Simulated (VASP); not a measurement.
# MgS (Fm-3m) in VASP: further runs

MgS is run at these levels: PBE; tasks: electric field gradients, dielectric tensor.

Program: VASP 6.6.1. These are calculated values, not measurements. Logs are shortened: lines on timing, memory, paths and dates and some standing lists are left out, and cuts for length are marked.

### Step 1. The cell of the first run

It takes space group Fm-3m (No. 225, cubic). The conventional cell has a = 5.203 Å, b = 5.203 Å, c = 5.203 Å, α = 90.00°, β = 90.00°, γ = 90.00°. Mg (site symmetry m-3m) has 6 S at 2.60 Å within 3.4 Å. Within 3.4 Å of S (site symmetry m-3m) lie 6 Mg at 2.60 Å.

### Step 2. Electric field gradients, PBE

File INCAR:

```
PREC = Accurate
ENCUT = 520
EDIFF = 1E-8
ISMEAR = 0
SIGMA = 0.01
LREAL = False
LASPH = True
NELM = 120
ALGO = Normal
ISIF = 2
LWAVE = False
LCHARG = False
GGA = PE
LEFG = True
NBANDS = 46
GGA_COMPAT = False
```

File KPOINTS:

```
Automatic mesh
0
Gamma
  3 3 3
```

File POSCAR:

```
MgS
1.0
    0.0000000000      5.2033000000      5.2033000000
    5.2033000000      0.0000000000      5.2033000000
    5.2033000000      5.2033000000      0.0000000000
Mg S
8 8
Direct
    0.0000000000      0.0000000000      0.0000000000
    0.0000000000      0.0000000000      0.5000000000
    0.0000000000      0.5000000000      0.0000000000
    0.0000000000      0.5000000000      0.5000000000
    0.5000000000      0.0000000000      0.0000000000
    0.5000000000      0.0000000000      0.5000000000
    0.5000000000      0.5000000000      0.0000000000
    0.5000000000      0.5000000000      0.5000000000
    0.2500000000      0.2500000000      0.2500000000
    0.2500000000      0.2500000000      0.7500000000
    0.2500000000      0.7500000000      0.2500000000
    0.2500000000      0.7500000000      0.7500000000
    0.7500000000      0.2500000000      0.2500000000
    0.7500000000      0.2500000000      0.7500000000
    0.7500000000      0.7500000000      0.2500000000
    0.7500000000      0.7500000000      0.7500000000
```

Potentials or basis: VASP PAW PBE potentials, release 64 (Mg, S).

On the command line:

```
$ cat potpaw_PBE.64/Mg/POTCAR potpaw_PBE.64/S/POTCAR > POTCAR
$ mpirun -np 1 vasp_std > vasp.out
```

OUTCAR:

```text
PREC = Accurate
   ENCUT = 520
   EDIFF = 1E-8
   ISMEAR = 0
   LREAL = False
   LASPH = True
   NELM = 120
   ISIF = 2
   GGA = PE

 ion  position               nearest neighbor table
   1  0.000  0.000  0.000-  10 2.60  11 2.60  12 2.60  13 2.60  14 2.60  15 2.60
   2  0.000  0.000  0.500-   9 2.60  11 2.60  12 2.60  13 2.60  14 2.60  16 2.60
   3  0.000  0.500  0.000-   9 2.60  10 2.60  12 2.60  13 2.60  15 2.60  16 2.60
   4  0.000  0.500  0.500-   9 2.60  10 2.60  11 2.60  14 2.60  15 2.60  16 2.60
   5  0.500  0.000  0.000-   9 2.60  10 2.60  11 2.60  14 2.60  15 2.60  16 2.60
   6  0.500  0.000  0.500-   9 2.60  10 2.60  12 2.60  13 2.60  15 2.60  16 2.60
[... 8 lines left out ...]
  15  0.750  0.750  0.250-   1 2.60   3 2.60   4 2.60   5 2.60   6 2.60   8 2.60
  16  0.750  0.750  0.750-   2 2.60   3 2.60   4 2.60   5 2.60   6 2.60   7 2.60

  LATTYP: Found a face centered cubic cell.
 ALAT       =    10.4066000000

  Lattice vectors:

 A1 = (   0.0000000000,   5.2033000000,   5.2033000000)
 A2 = (   5.2033000000,   0.0000000000,   5.2033000000)
 A3 = (   5.2033000000,   5.2033000000,   0.0000000000)

Analysis of symmetry for initial positions (statically):
=====================================================================
 Subroutine PRICEL returns following result:

  LATTYP: Found a face centered cubic cell.
 ALAT       =     5.2033000000

  Lattice vectors:

 A1 = (   0.0000000000,   2.6016500000,   2.6016500000)
 A2 = (   2.6016500000,   0.0000000000,   2.6016500000)
 A3 = (   2.6016500000,   2.6016500000,   0.0000000000)

   8 primitive cells build up your supercell.

 Routine SETGRP: Setting up the symmetry group for a
 face centered cubic supercell.

 Subroutine GETGRP returns: Found 48 space group operations
 (whereof 48 operations were pure point group operations)
 out of a pool of 48 trial point group operations.

The static configuration has the point symmetry O_h .

Analysis of symmetry for dynamics (positions and initial velocities):
=====================================================================
 Subroutine PRICEL returns following result:

  LATTYP: Found a face centered cubic cell.
 ALAT       =     5.2033000000

  Lattice vectors:

 A1 = (   0.0000000000,   2.6016500000,   2.6016500000)
 A2 = (   2.6016500000,   0.0000000000,   2.6016500000)
 A3 = (   2.6016500000,   2.6016500000,   0.0000000000)

   8 primitive cells build up your supercell.

 Routine SETGRP: Setting up the symmetry group for a
 face centered cubic supercell.

 Subroutine GETGRP returns: Found 48 space group operations
 (whereof 48 operations were pure point group operations)
 out of a pool of 48 trial point group operations.

The dynamic configuration has the point symmetry O_h .

 Subroutine INISYM returns: Found 48 space group operations
 (whereof 48 operations are pure point group operations),
 and found     8 'primitive' translations

----------------------------------------------------------------------------------------

                                     Primitive cell

  volume of cell :      35.2190

  direct lattice vectors                    reciprocal lattice vectors
     0.000000000  2.601650000  2.601650000    -0.192185728  0.192185728  0.192185728
     2.601650000  0.000000000  2.601650000     0.192185728 -0.192185728  0.192185728
     2.601650000  2.601650000  0.000000000     0.192185728  0.192185728 -0.192185728

  length of vectors
     3.679288715  3.679288715  3.679288715     0.332875446  0.332875446  0.332875446

  position of ions in fractional coordinates (direct lattice)
     0.000000000  0.000000000  0.000000000
     0.500000000  0.500000000  0.500000000

  ion indices of the primitive-cell ions
   primitive index   ion index
                 1           1
                 2           9

----------------------------------------------------------------------------------------

 KPOINTS: Automatic mesh

Automatic generation of k-mesh.
 Grid dimensions read from file:
 generate k-points for:    3    3    3

 Generating k-lattice:

  Cartesian coordinates                     Fractional coordinates (reciprocal lattice)
    -0.032030955  0.032030955  0.032030955     0.333333333  0.000000000  0.000000000
     0.032030955 -0.032030955  0.032030955     0.000000000  0.333333333  0.000000000
     0.032030955  0.032030955 -0.032030955     0.000000000  0.000000000  0.333333333

  Length of vectors
     0.055479241  0.055479241  0.055479241

  Shift w.r.t. Gamma in fractional coordinates (k-lattice)
     0.000000000  0.000000000  0.000000000

 Subroutine IBZKPT returns following result:
 ===========================================

 Found      4 irreducible k-points:

 Following reciprocal coordinates:
            Coordinates               Weight
  0.000000  0.000000  0.000000      1.000000
  0.333333  0.000000  0.000000      8.000000
  0.333333  0.333333  0.000000      6.000000
 -0.333333  0.333333  0.000000     12.000000
   k-points           NKPTS =      4   k-points in BZ     NKDIM =      4   number of bands    NBANDS=     46
   number of dos      NEDOS =    301   number of ions     NIONS =     16
   total plane-waves  NPLWV = 175616
   dimension x,y,z NGX =    56 NGY =   56 NGZ =   56
   dimension x,y,z NGXF=   112 NGYF=  112 NGZF=  112
   ions per type =               8   8
   NGX,Y,Z   is equivalent  to a cutoff of  12.65, 12.65, 12.65 a.u.
   NGXF,Y,Z  is equivalent  to a cutoff of  25.30, 25.30, 25.30 a.u.
 SYSTEM =  unknown system
   PREC   = accura    normal or accurate (medium, high low for compatibility)
   ISTART =      0    job   : 0-new  1-cont  2-samecut
   ICHARG =      2    charge: 1-file 2-atom 10-const
   ISPIN  =      1    spin polarized calculation?
   LNONCOLLINEAR =      F non collinear calculations
   LSORBIT =      F    spin-orbit coupling
   LASPH  =      T    aspherical Exc in radial PAW
   ENCUT  =  520.0 eV  38.22 Ry    6.18 a.u.  13.68 13.68 13.68*2*pi/ulx,y,z
   NELM   =    120;   NELMIN=  2; NELMDL= -5     # of ELM steps
   EDIFF  = 0.1E-07   stopping-criterion for ELM
   LREAL  =      F    real-space projection
   EDIFFG = 0.1E-06   stopping-criterion for IOM
   NSW    =      0    number of steps for IOM
   IBRION =     -1    ionic relax: 0-MD 1-quasi-New 2-CG
   NFREE  =      0    steps in history (QN), initial steepest desc. (CG)
   ISIF   =      2    stress and relaxation
   ISYM   =      2    0-nonsym 1-usesym 2-fastsym
   POTIM  = 0.5000    time-step for ionic-motion
   TEBEG  =    0.0;   TEEND  =   0.0 temperature during run
   PSTRESS=    0.0 pullay stress
   NELECT =      64.0000    total number of electrons
   NUPDOWN=      -1.0000    fix difference up-down
   EMIN   =  10.00;   EMAX   =-10.00  energy-range for DOS
   EFERMI =   0.00;   METHOD = LEGACY
   ISMEAR =     0;   SIGMA  =   0.01  broadening in eV -4-tet -1-fermi 0-gaus
   EFERMI_NEDOS =   21; number of points for ismear=-14 and -15
   IALGO  =     38    algorithm
   IMIX   =      4    mixing-type and parameters
     AMIX     =   0.40;   BMIX     =  1.00
     AMIX_MAG =   1.60;   BMIX_MAG =  1.00
  volume/ion in A,a.u.               =      17.61       118.83
  Fermi-wavevector in a.u.,A,eV,Ry     =   0.998878  1.887606 13.575323  0.997758
  Thomas-Fermi vector in A             =   2.131131
   LORBIT       =      0    0 simple, 1 ext, 2 COOP (PROOUT), +10 PAW based schemes
   GGA     = PE    functional components
   LHFCALC =     F    Hartree Fock is set to
   AEXX    =    0.0000 exact exchange contribution
   IVDW    =     0    specifies the selected vdW correction
   LEPSILON=     F    determine dielectric tensor
   LRPA    =     F    only Hartree local field effects (RPA)
 non-spin polarized calculation
 Gauss-broadening in eV      SIGMA  =   0.01
  energy-cutoff  :      520.00
  volume of cell :      281.75
 maximum number of plane-waves:      7631
   NGX = 27   NGY = 27   NGZ = 27

 number of electron      63.9999998 magnetization

 Free energy of the ion-electron system (eV)
  ---------------------------------------------------
  ext. energy  EPLUGINS =         0.00000000
  ---------------------------------------------------
  free energy    TOTEN  =       -67.99378033 eV

  energy without entropy =      -67.99378033  energy(sigma->0) =      -67.99378033

 E-fermi :   3.8074     XC(G=0):  -9.6875

 val. band max:        3.7275029617   @ k =   0.0000   0.0000   0.0000
 cond. band min:       6.5009657527   @ k =   0.0000   0.0000   0.0000
 fundamental gap:      2.7734627910
 Fermi energy:         3.8073788192

 k-point     1 :       0.0000    0.0000    0.0000
  band No.  band energies     occupation
      1      -8.9394      2.00000
      2      -7.6338      2.00000
      3      -7.6338      2.00000
      4      -7.6338      2.00000
      5      -7.6338      2.00000
      6      -7.2626      2.00000
[... 36 lines left out ...]
     43       8.2747      0.00000
     44      10.6334      0.00000

 k-point     2 :       0.3333    0.0000    0.0000
  band No.  band energies     occupation
      1      -8.6757      2.00000
      2      -8.0396      2.00000
      3      -7.5559      2.00000
      4      -7.5559      2.00000
      5      -7.5559      2.00000
      6      -7.3718      2.00000
[... 36 lines left out ...]
     43       9.3649      0.00000
     44      10.1995      0.00000

 k-point     3 :       0.3333    0.3333    0.0000
  band No.  band energies     occupation
      1      -8.5902      2.00000
      2      -7.7686      2.00000
      3      -7.6898      2.00000
      4      -7.6898      2.00000
      5      -7.6898      2.00000
      6      -7.6898      2.00000
[... 36 lines left out ...]
     43       9.9502      0.00000
     44      10.2417      0.00000

 k-point     4 :      -0.3333    0.3333    0.0000
  band No.  band energies     occupation
      1      -8.2843      2.00000
      2      -8.0777      2.00000
      3      -8.0777      2.00000
      4      -7.6066      2.00000
      5      -7.6066      2.00000
      6      -7.3315      2.00000
[... 36 lines left out ...]
     43      10.3498      0.00000
     44      10.3498      0.00000
 [bands above 44 left out]

------------------------ aborting loop because EDIFF is reached ----------------------------------------

  FORCE on cell =-STRESS in cart. coord.  units (eV):
  Direction    XX          YY          ZZ          XY          YZ          ZX
  --------------------------------------------------------------------------------------
  -------------------------------------------------------------------------------------
  Total        1.5583298      1.5583298      1.5583298      0.0000000      0.0000000     -0.0000000
  in kB        8.8614208      8.8614208      8.8614208      0.0000000      0.0000000     -0.0000000
  external PRESSURE =       8.8614208 kB  Pullay stress =       0.0000000 kB

 VOLUME and BASIS-vectors are now :
 -----------------------------------------------------------------------------
  energy-cutoff  :      520.00
  volume of cell :      281.75
      direct lattice vectors                 reciprocal lattice vectors
     0.000000000  5.203300000  5.203300000    -0.096092864  0.096092864  0.096092864
     5.203300000  0.000000000  5.203300000     0.096092864 -0.096092864  0.096092864
     5.203300000  5.203300000  0.000000000     0.096092864  0.096092864 -0.096092864

 POSITION                                       TOTAL-FORCE (eV/Angst)
 -----------------------------------------------------------------------------------
      0.00000      0.00000      0.00000         0.000000      0.000000     -0.000000
      2.60165      2.60165      0.00000        -0.000000      0.000000     -0.000000
      2.60165      0.00000      2.60165         0.000000     -0.000000      0.000000
      5.20330      2.60165      2.60165        -0.000000     -0.000000     -0.000000
      0.00000      2.60165      2.60165         0.000000     -0.000000     -0.000000
      2.60165      5.20330      2.60165         0.000000     -0.000000     -0.000000
[... 8 lines left out ...]
      5.20330      5.20330      7.80495        -0.000000      0.000000     -0.000000
      7.80495      7.80495      7.80495         0.000000     -0.000000      0.000000
 -----------------------------------------------------------------------------------
    total drift:                               -0.000000     -0.000000     -0.000000

  FREE ENERGIE OF THE ION-ELECTRON SYSTEM (eV)
  ---------------------------------------------------
  free  energy   TOTEN  =       -67.9937803286 eV

  energy  without entropy=      -67.9937803286  energy(sigma->0) =      -67.99378033

 Electric field gradients (V/A^2)
---------------------------------------------------------------------
 ion       V_xx      V_yy      V_zz      V_xy      V_xz      V_yz
---------------------------------------------------------------------
   1       0.000     0.000     0.000     0.000     0.000     0.000
   2      -0.000     0.000    -0.000     0.000     0.000     0.000
   3      -0.000     0.000    -0.000     0.000     0.000     0.000
   4      -0.000     0.000     0.000     0.000     0.000     0.000
   5       0.000     0.000    -0.000     0.000     0.000     0.000
   6      -0.000     0.000    -0.000     0.000     0.000     0.000
[... 8 lines left out ...]
  15      -0.000     0.000    -0.000    -0.000    -0.000    -0.000
  16      -0.000     0.000    -0.000    -0.000    -0.000    -0.000
---------------------------------------------------------------------

 Electric field gradients after diagonalization (V/A^2)
 (convention: |V_zz| > |V_xx| > |V_yy|)
----------------------------------------------------------------------
 ion       V_xx      V_yy      V_zz     asymmetry (V_yy - V_xx)/ V_zz
----------------------------------------------------------------------
   1      -0.000    -0.000     0.000       0.000
   2      -0.000    -0.000     0.000       0.000
   3      -0.000    -0.000     0.000       0.000
   4      -0.000    -0.000     0.000       0.000
   5      -0.000    -0.000     0.000       0.000
   6      -0.000    -0.000     0.000       0.000
[... 8 lines left out ...]
  15       0.000     0.000    -0.001       0.000
  16       0.000     0.000    -0.001       0.000
----------------------------------------------------------------------

           NMR quadrupolar parameters

 Cq : quadrupolar parameter    Cq=e*Q*V_zz/h
 eta: asymmetry parameters     (V_yy - V_xx)/ V_zz
 Q  : nuclear electric quadrupole moment in mb (millibarn)
----------------------------------------------------------------------
 ion       Cq(MHz)       eta       Q (mb)
----------------------------------------------------------------------
   1       0.000       0.000       1.000
   2       0.000       0.000       1.000
   3       0.000       0.000       1.000
   4       0.000       0.000       1.000
   5       0.000       0.000       1.000
   6       0.000       0.000       1.000
[... 8 lines left out ...]
  15      -0.000       0.000       1.000
  16      -0.000       0.000       1.000
----------------------------------------------------------------------
```

Run time: 1.8 min. Hardware: 1 thread of Intel Xeon (Emerald Rapids), shared host; peak memory 0.43 GiB.

Results:

| Item | Value |
| --- | --- |
| Free energy | -67.9938 eV |
| Pressure | 0.9 GPa |
| Band gap on the k mesh | 2.77 eV |
| Largest electric field gradient by atom | under 0.05 V/Å² on every atom |

Levels at points of the mesh, in eV from the valence-band top:
```tsv
k point	band 28	band 29	band 30	band 31	band 32	band 33	band 34	band 35	band 36	band 37
(0.00, 0.00, 0.00)	-0.59	-0.59	0.00	0.00	0.00	2.77	2.77	2.77	3.71	4.39
```

(Part 1 of 2 ends here.)
